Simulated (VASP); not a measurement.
Set up this calculation in VASP 6.6.1, as the native input.

* Task: single point
* Functional: PBEsol
* Dispersion: D3(BJ)
* Potentials or basis: VASP PAW PBE potentials, release 64 (Ga_d, Sb)
* Cutoff: 520 eV
* k mesh: 14 × 14 × 14
* Occupations: gaussian, width 0.1 eV
* Spin: no spin polarisation
* Dipole correction: no
* Further INCAR settings: ALGO = Fast; EDIFF = 1e-06; NBANDS = 30

The structure of Ga3Sb lies in POSCAR:

```
Ga3Sb
1.0
   -2.2710848889      2.2710848889      4.1798530316
    2.2710848889     -2.2710848889      4.1798530316
    2.2710848889      2.2710848889     -4.1798530316
Ga Sb
3 1
Direct
    0.7500000000      0.2500000000      0.5000000000
    0.2500000000      0.7500000000      0.5000000000
    0.5000000000      0.5000000000      0.0000000000
    0.0000000000      0.0000000000      0.0000000000
```

These files were run (other wordings do the same):

INCAR

```
PREC     = Accurate       # precision mode
ENCUT    = 520            # plane-wave cutoff, eV
EDIFF    = 1E-6           # SCF threshold, eV
ISMEAR   = 0              # smearing method
SIGMA    = 0.1            # smearing width, eV
LREAL    = False          # projectors in reciprocal space
LASPH    = True           # aspherical terms in the spheres
NELM     = 80             # most SCF steps
ALGO     = Fast           # electronic algorithm
ISIF     = 2              # what is computed and relaxed
LWAVE    = False          # write WAVECAR
LCHARG   = False          # write CHGCAR
GGA      = PS             # functional
IVDW     = 12             # dispersion correction
NBANDS   = 30             # bands
```

KPOINTS

```
regular mesh
0
Gamma
  14 14 14
```

Potentials or basis: VASP PAW PBE potentials, release 64 (Ga_d, Sb).

Run with:

```bash
$ cat potpaw_PBE.64/Ga_d/POTCAR potpaw_PBE.64/Sb/POTCAR > POTCAR
$ mpirun -np 1 vasp_std > vasp.out
```

It gave:

| Property | Result |
| --- | --- |
| Pressure | -4.7 GPa |
| Band gap on the k mesh | zero (bands 22 and 23 overlap by 4.43 eV) |
| Dispersion energy per atom | -0.340 eV |

Caveat: the cell stands under tension; the PAW data sets were made with another functional, which shifts forces and pressure a little; spin-orbit coupling is left out, which moves the levels of the heavy elements.

Wall time 6.3 min on 1 thread of Intel(R) Xeon(R) 6975P-C (Granite Rapids), with other jobs on the host, peak memory 0.64 GiB.
